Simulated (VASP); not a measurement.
The system is SiB5.

```
Si B
1.0
     2.88600    0.00000    0.00000
    -1.44300    2.49935    0.00000
     0.00000    0.00000    7.07000
Si B
1 5
Direct
  0.00000 0.00000 0.00000
  0.66667 0.33333 0.58330
  0.33333 0.66667 0.66670
  0.00000 0.00000 0.25000
  0.66667 0.33333 0.33330
  0.33333 0.66667 0.91670
```

| Item | Value |
| --- | --- |
| Program | VASP 6.6.1 |
| Task | relaxation of cell and atoms |
| Functional | PBE |
| Potentials or basis | VASP PAW PBE potentials, release 64 (Si, B) |
| Cutoff | 500 eV |
| k mesh | 6 × 6 × 3 |
| Occupations | gaussian, width 0.2 eV |
| Spin | no spin polarisation |

At the start: pressure 37.3 GPa; volume 8.50 Å³/atom.

Question: How do energy, volume and symmetry change on relaxing?

Answer: Over 25 steps the energy falls by 586.3 meV/atom and the volume is 8.26 Å³/atom (-2.8 %); space group P3m1 (No. 156, to 0.1 Å) before and after.

Step by step:
| step | energy change (eV) | largest force (eV/Å) | pressure (GPa) | volume (Å³) |
| --- | --- | --- | --- | --- |
| 1 | 0.0000 | 5.9915 | 37.29 | 51.00 |
| 2 | -1.6294 | 1.8347 | -15.88 | 67.03 |
| 3 | -2.0413 | 1.5472 | -5.81 | 61.17 |
| 4 | -2.0419 | 1.5645 | -5.30 | 60.95 |
| 5 | -2.3129 | 1.1648 | -3.14 | 59.16 |
| 6 | -2.4447 | 2.3943 | 0.43 | 56.95 |
| 7 | -2.5800 | 1.4364 | 0.52 | 56.20 |
| 8 | -2.6611 | 1.1263 | 1.28 | 54.83 |
| 9 | -2.7318 | 1.3691 | 0.27 | 54.62 |
| 10 | -2.9405 | 1.5468 | -2.42 | 53.99 |
| 11 | -3.0607 | 3.2370 | -4.15 | 52.70 |
| 12 | -3.0794 | 1.5581 | -4.33 | 53.29 |
| 13 | -3.0959 | 2.1270 | -4.51 | 53.07 |
| 14 | -3.1479 | 2.2322 | -4.47 | 52.77 |
| 15 | -3.2418 | 2.6632 | -3.52 | 51.89 |
| 16 | -3.2463 | 2.8642 | -2.84 | 51.58 |
| 17 | -3.3382 | 2.2025 | -3.05 | 51.30 |
| 18 | -3.4796 | 0.6996 | -2.59 | 50.47 |
| 19 | -3.4904 | 0.5150 | -2.14 | 50.21 |
| 20 | -3.4909 | 0.5437 | -1.98 | 50.13 |
| 21 | -3.5017 | 0.3640 | -1.02 | 49.91 |
| 22 | -3.5091 | 0.4652 | 0.84 | 49.52 |
| 23 | -3.5151 | 0.2165 | 0.71 | 49.49 |
| 24 | -3.5170 | 0.1014 | 0.60 | 49.46 |
| 25 | -3.5177 | 0.0758 | 0.18 | 49.56 |

Final structure:
```
Si B
1.0
     2.88256    0.00000    0.00000
    -1.44128    2.49637    0.00000
     0.00000    0.00000    6.88768
Si B
1 5
Cartesian
  0.0000 0.0000 0.4484
  1.4413 0.8321 3.5484
  0.0000 1.6642 4.4157
  0.0000 0.0000 2.5675
  1.4413 0.8321 1.8936
  0.0000 1.6642 6.0675
```

Caveat: the k points lie up to 0.42 Å⁻¹ apart in the final cell, too coarse for converged energies and pressures of a metal; an odd number of electrons without spin polarisation forces a metal; a magnetic or distorted state may lie lower; the relaxation stopped at a loose force limit of 0.08 eV/Å, so its end isn't a converged minimum.

Time and hardware: the PBE cell relaxation behind this (6 atoms in its input) took 3.6 min (wall time) on one MPI rank of Intel Xeon 8481C. Launch command: `mpirun -np 1 vasp_std > vasp.out`. The host was shared with other jobs, which can slow a run.
